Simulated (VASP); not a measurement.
Crystal: ScAl7N8.

```xyz
16
Lattice="3.1667 0.0000 5.0217 3.1667 0.0000 -5.0217 -3.1667 5.4850 0.0000" Properties=species:S:1:pos:R:3 pbc="T T T"
Sc    0.0000    1.8283    0.0000
Al   -1.5834    4.5708    0.0000
Al    3.1668    1.8283    0.0000
Al    1.5834    4.5708    0.0000
Al    1.5834    0.9142   -2.5109
Al    1.5834    0.9142    2.5109
Al    0.0000    3.6566   -2.5109
Al    0.0000    3.6566    2.5109
N     3.1668    1.8283   -3.1034
N     3.1668    1.8283    1.9183
N     1.5834    4.5708   -3.1034
N     1.5834    4.5708    1.9183
N     1.5834    0.9142   -0.5926
N     0.0000    3.6566   -0.5926
N     4.7501    0.9142   -0.5926
N     3.1667    3.6566   -0.5926
```

| Item | Value |
| --- | --- |
| Program | VASP 6.6.1 |
| Task | relaxation of cell and atoms |
| Functional | PBEsol |
| Potentials or basis | VASP PAW PBE potentials, release 64 (Sc_sv, Al, N) |
| Cutoff | 600 eV |
| k mesh | 4 × 4 × 4 |
| Occupations | gaussian, width 0.1 eV |
| Spin | no spin polarisation |

At the start: pressure 1.5 GPa; volume 10.90 Å³/atom.

Question: Where does the relaxation end?

Answer: Over 10 steps the energy falls by 45.8 meV/atom and the volume is 10.89 Å³/atom (-0.1 %); space group Cm (No. 8, to 0.1 Å) before and after.

The path:
```
step  energy change (eV)  largest force (eV/Å)  pressure (GPa)  volume (Å³)
   1              0.0000                3.3379            1.49       174.45
   2             -0.5372                1.3411           -2.88       177.02
   3             -0.6852                0.4392           -1.91       176.16
   4             -0.7153                0.1779            1.34       173.15
   5             -0.7172                0.1812            0.69       173.73
   6             -0.7261                0.1153            0.05       174.26
   7             -0.7269                0.1236           -0.20       174.48
   8             -0.7308                0.0825           -0.09       174.36
   9             -0.7315                0.0980           -0.01       174.29
  10             -0.7329                0.0280            0.06       174.20
```

Final structure:
```
CELL_PARAMETERS angstrom
3.16489 -0.00463 5.01242
3.16489 0.00463 -5.01242
-3.16489 5.49047 -0.00504
ATOMIC_POSITIONS crystal
Sc 0.16390 0.17157 0.33548
Al 0.16916 0.17036 0.83379
Al 0.66493 0.66591 0.33083
Al 0.66343 0.66463 0.83379
Al 0.08402 0.58328 0.16335
Al 0.58008 0.07933 0.16335
Al 0.08165 0.58936 0.67100
Al 0.58768 0.08100 0.66868
N 0.36987 0.96596 0.33583
N 0.86076 0.47196 0.33271
N 0.35861 0.97853 0.83259
N 0.85406 0.47398 0.83259
N 0.28049 0.40273 0.15571
N 0.27786 0.40908 0.68694
N 0.75298 0.87522 0.15571
N 0.77852 0.88911 0.66762
```

Caveat: the PAW data sets were made with another functional, which shifts forces and pressure a little; the relaxation stopped at a loose force limit of 0.05 eV/Å, so its end isn't a converged minimum.

The PBEsol cell relaxation behind this (16 atoms in its input) took 30 min on one MPI rank of Intel Xeon 6975P-C (Granite Rapids). The command was `mpirun -np 1 vasp_std > vasp.out`. The host was shared with other jobs.
